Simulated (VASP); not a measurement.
# La2Si2NiO3 (an interface model) in VASP: single point with PBE

Aim: the single point of La2Si2NiO3 (an interface model) with PBE.

Program: VASP 6.6.1. These are calculated values, not measurements. Logs are shortened: lines on timing, memory, paths and dates and some standing lists are left out, and cuts for length are marked.

## 1. The cell of the first run

The cell holds layers of an interface, 8 atoms: a = 3.952 Å, b = 3.952 Å, c = 19.687 Å, α = 90.00°, β = 90.00°, γ = 120.00°.

## 2. Single point, PBE

The input, INCAR:

```
PREC = Accurate
ENCUT = 520
EDIFF = 1E-6
ISMEAR = 1
SIGMA = 0.1
LREAL = False
LASPH = True
NELM = 200
ALGO = Normal
ISIF = 2
LWAVE = False
LCHARG = True
LDIPOL = True
IDIPOL = 3
DIPOL = 0.5 0.5 0.506
GGA = PE
LELF = True
LVHAR = True
LVACPOTAV = True
NBANDS = 39
GGA_COMPAT = False
LMAXMIX = 6
NELMDL = -8
```

The input, KPOINTS:

```
regular mesh
0
Gamma
  8 8 1
```

The input, POSCAR:

```
La2Si2NiO3
1.0
    3.9524619085      0.0000000000      0.0000000000
   -1.9762309542      3.4229324203      0.0000000000
    0.0000000000      0.0000000000     19.6870244682
O La Si Ni
3 2 2 1
Direct
    0.3333333333      0.6666666667      0.3108946834
    0.0000000000      0.0000000000      0.4216601402
    0.6666666667      0.3333333333      0.5285026077
    0.6666666667      0.3333333333      0.3421557638
    0.3333333333      0.6666666667      0.4967291351
    0.6666666667      0.3333333333      0.6201713159
    0.0000000000      1.0000000000      0.6790185037
    0.3333333333      0.6666666667      0.6491179322
```

Potentials or basis: VASP PAW PBE potentials, release 64 (O, La, Si, Ni).

The run is started by

```bash
cat potpaw_PBE.64/O/POTCAR potpaw_PBE.64/La/POTCAR potpaw_PBE.64/Si/POTCAR potpaw_PBE.64/Ni/POTCAR > POTCAR
mpirun -np 1 vasp_std > vasp.out
```

OUTCAR:

```text
PREC = Accurate
   ENCUT = 520
   EDIFF = 1E-6
   ISMEAR = 1
   LREAL = False
   LASPH = True
   NELM = 200
   ISIF = 2
   GGA = PE
   NELMDL = -8

 ion  position               nearest neighbor table
   1  0.333  0.667  0.311-   4 2.36   4 2.36   4 2.36
   2  0.000  0.000  0.422-   5 2.72   5 2.72   5 2.72   4 2.77   4 2.77   4 2.77
   3  0.667  0.333  0.529-   6 1.80   5 2.37   5 2.37   5 2.37
   4  0.667  0.333  0.342-   1 2.36   1 2.36   1 2.36   2 2.77   2 2.77   2 2.77
   5  0.333  0.667  0.497-   3 2.37   3 2.37   3 2.37   2 2.72   2 2.72   2 2.72   8 3.00   6 3.33
                             6 3.33   6 3.33
   6  0.667  0.333  0.620-   3 1.80   8 2.35   8 2.35   8 2.35   7 2.56   7 2.56   7 2.56   5 3.33
                             5 3.33   5 3.33
   7  0.000  0.000  0.679-   8 2.36   8 2.36   8 2.36   6 2.56   6 2.56   6 2.56
   8  0.333  0.667  0.649-   6 2.35   6 2.35   6 2.35   7 2.36   7 2.36   7 2.36   5 3.00

  LATTYP: Found a hexagonal cell.
 ALAT       =     3.9524619085
 C/A-ratio  =     4.9809523593

  Lattice vectors:

 A1 = (   3.9524619085,   0.0000000000,   0.0000000000)
 A2 = (  -1.9762309542,   3.4229324203,   0.0000000000)
 A3 = (   0.0000000000,   0.0000000000,  19.6870244682)

Analysis of symmetry for initial positions (statically):
=====================================================================
 Subroutine PRICEL returns:
 Original cell was already a primitive cell.

 Routine SETGRP: Setting up the symmetry group for a
 hexagonal supercell.

 Subroutine GETGRP returns: Found  6 space group operations
 (whereof  6 operations were pure point group operations)
 out of a pool of 24 trial point group operations.

The static configuration has the point symmetry C_3v.

Analysis of symmetry for dynamics (positions and initial velocities):
=====================================================================
 Subroutine PRICEL returns:
 Original cell was already a primitive cell.

 Routine SETGRP: Setting up the symmetry group for a
 hexagonal supercell.

 Subroutine GETGRP returns: Found  6 space group operations
 (whereof  6 operations were pure point group operations)
 out of a pool of 24 trial point group operations.

The dynamic configuration has the point symmetry C_3v.

 Subroutine INISYM returns: Found  6 space group operations
 (whereof  6 operations are pure point group operations),
 and found     1 'primitive' translations

----------------------------------------------------------------------------------------

                                     Primitive cell

[... 101 lines left out ...]
   EFERMI =   0.00;   METHOD = LEGACY
   ISMEAR =     1;   SIGMA  =   0.10  broadening in eV -4-tet -1-fermi 0-gaus
   EFERMI_NEDOS =   21; number of points for ismear=-14 and -15
   IALGO  =     38    algorithm
   IMIX   =      4    mixing-type and parameters
     AMIX     =   0.40;   BMIX     =  1.00
     AMIX_MAG =   1.60;   BMIX_MAG =  1.00
  volume/ion in A,a.u.               =      33.29       224.67
  Fermi-wavevector in a.u.,A,eV,Ry     =   0.984923  1.861234 13.198640  0.970073
  Thomas-Fermi vector in A             =   2.116191
   LORBIT       =      0    0 simple, 1 ext, 2 COOP (PROOUT), +10 PAW based schemes
   GGA     = PE    functional components
   LHFCALC =     F    Hartree Fock is set to
   AEXX    =    0.0000 exact exchange contribution
   IVDW    =     0    specifies the selected vdW correction
   LEPSILON=     F    determine dielectric tensor
   LRPA    =     F    only Hartree local field effects (RPA)
 non-spin polarized calculation
 Methfessel and Paxton  Order N= 1 SIGMA  =   0.10
  energy-cutoff  :      520.00
  volume of cell :      266.35
 maximum number of plane-waves:      7255
 NGX is ok and might be reduce to    30
   NGX = 15   NGY = 15   NGZ = 73

 dipolmoment           0.000000      0.000000     -0.081296 electrons x Angstroem

 number of electron      58.0000000 magnetization

 dipolmoment           0.000000      0.000000      0.214319 electrons x Angstroem

 Free energy of the ion-electron system (eV)
  ---------------------------------------------------
  ext. energy  EPLUGINS =         0.00000000
  ---------------------------------------------------
  free energy    TOTEN  =       -57.35855229 eV

  energy without entropy =      -57.36278913  energy(sigma->0) =      -57.35996457

 E-fermi :   2.9841     XC(G=0):  -5.7444

 val. band max:        2.9837598839   @ k =   0.5000   0.0000   0.0000
 cond. band min:       3.0098268972   @ k =   0.3750   0.0000   0.0000
 fundamental gap:      0.0260670133
 Fermi energy:         2.9840917519

 k-point     1 :       0.0000    0.0000    0.0000
  band No.  band energies     occupation
      1     -30.9522      2.00000
      2     -30.6996      2.00000
      3     -18.1995      2.00000
      4     -16.7379      2.00000
      5     -16.2572      2.00000
      6     -14.3534      2.00000
[... 409 lines left out ...]
     38       4.2771     -0.00000
     39       4.3076     -0.00000

------------------------ aborting loop because EDIFF is reached ----------------------------------------

  FORCE on cell =-STRESS in cart. coord.  units (eV):
  Direction    XX          YY          ZZ          XY          YZ          ZX
  --------------------------------------------------------------------------------------
  -------------------------------------------------------------------------------------
  Total       -3.6166741     -3.6166741     -0.0586758     -0.0000000      0.0000000      0.0000000
  in kB      -21.7557401    -21.7557401     -0.3529585     -0.0000000      0.0000000      0.0000000
  external PRESSURE =     -14.6214795 kB  Pullay stress =       0.0000000 kB

 VOLUME and BASIS-vectors are now :
 -----------------------------------------------------------------------------
  energy-cutoff  :      520.00
  volume of cell :      266.35
      direct lattice vectors                 reciprocal lattice vectors
     3.952461909  0.000000000  0.000000000     0.253006866  0.146073582  0.000000000
    -1.976230954  3.422932420  0.000000000     0.000000000  0.292147164  0.000000000
     0.000000000  0.000000000 19.687024468     0.000000000  0.000000000  0.050794878

 POSITION                                       TOTAL-FORCE (eV/Angst)
 -----------------------------------------------------------------------------------
     -0.00000      2.28195      6.12059        -0.000000      0.000000      0.012851
      0.00000      0.00000      8.30123         0.000000     -0.000000     -0.010285
      1.97623      1.14098     10.40464         0.000000     -0.000000     -0.053563
      1.97623      1.14098      6.73603        -0.000000      0.000000     -0.001202
     -0.00000      2.28195      9.77912         0.000000     -0.000000      0.022485
      1.97623      1.14098     12.20933        -0.000000      0.000000      0.050027
      0.00000      0.00000     13.36785         0.000000     -0.000000     -0.015928
     -0.00000      2.28195     12.77920         0.000000     -0.000000     -0.004385
 -----------------------------------------------------------------------------------
    total drift:                                0.000000      0.000000      0.002704

  FREE ENERGIE OF THE ION-ELECTRON SYSTEM (eV)
  ---------------------------------------------------
  free  energy   TOTEN  =       -57.3585522893 eV

  energy  without entropy=      -57.3627891333  energy(sigma->0) =      -57.35996457

 vacuum level on the upper side and lower side of the slab         7.405         4.539
```

stdout:

```text
POSCAR found type information on POSCAR O LaSiNi
 POSCAR found :  4 types and       8 ions
 scaLAPACK will be used
 LDA part: xc-table for (Slater+PW92), standard interpolation
 POSCAR, INCAR and KPOINTS ok, starting setup
 FFT: planning ... GRIDC
 FFT: planning ... GRID_SOFT
 FFT: planning ... GRID
 WAVECAR not read
 entering main loop
 -----------------------------------------------------------------------------
|                                                                             |
|           W    W    AA    RRRRR   N    N  II  N    N   GGGG   !!!           |
|           W    W   A  A   R    R  NN   N  II  NN   N  G    G  !!!           |
|           W    W  A    A  R    R  N N  N  II  N N  N  G       !!!           |
|           W WW W  AAAAAA  RRRRR   N  N N  II  N  N N  G  GGG   !            |
|           WW  WW  A    A  R   R   N   NN  II  N   NN  G    G                |
|           W    W  A    A  R    R  N    N  II  N    N   GGGG   !!!           |
|                                                                             |
|     Did not find any points to average over, which means that no vacuum     |
|     field-free region was found. Please increase the size of  your cell     |
|     in the dimension of the dipole correction to obtain accurate            |
|     workfunction values.                                                    |
|                                                                             |
 -----------------------------------------------------------------------------
```

Run time: 5.2 min. Hardware: 1 thread of Intel Xeon (Emerald Rapids), shared host; peak memory 0.44 GiB.

Results:

```yaml
Free_energy: -57.3586 eV
Largest_force: 0.054 eV/Å
Band_gap_on_the_k_mesh: zero (bands 29 and 30 overlap by 0.18 eV)
```

Forces in eV/Å, atoms in the order of the input:
```
O    0.000  0.000  0.013
O    0.000  0.000 -0.010
O    0.000  0.000 -0.054
La   0.000  0.000 -0.001
La   0.000  0.000  0.022
Si   0.000  0.000  0.050
Si   0.000  0.000 -0.016
Ni   0.000  0.000 -0.004
```

Levels at points of the mesh, in eV from the Fermi level:
```tsv
k point	band 26	band 27	band 28	band 29	band 30	band 31	band 32	band 33
(0.00, 0.00, 0.00)	-2.77	-2.63	0.14	0.18	0.18	0.51	0.72	0.72
(0.50, 0.00, 0.00)	-3.25	-2.77	-2.60	-1.30	0.00	0.46	0.78	0.83
```

Caveat: spin-orbit coupling is left out, which moves the levels of the heavy elements.

The gap in the log of VASP goes by the Fermi energy; the results here count the filled bands.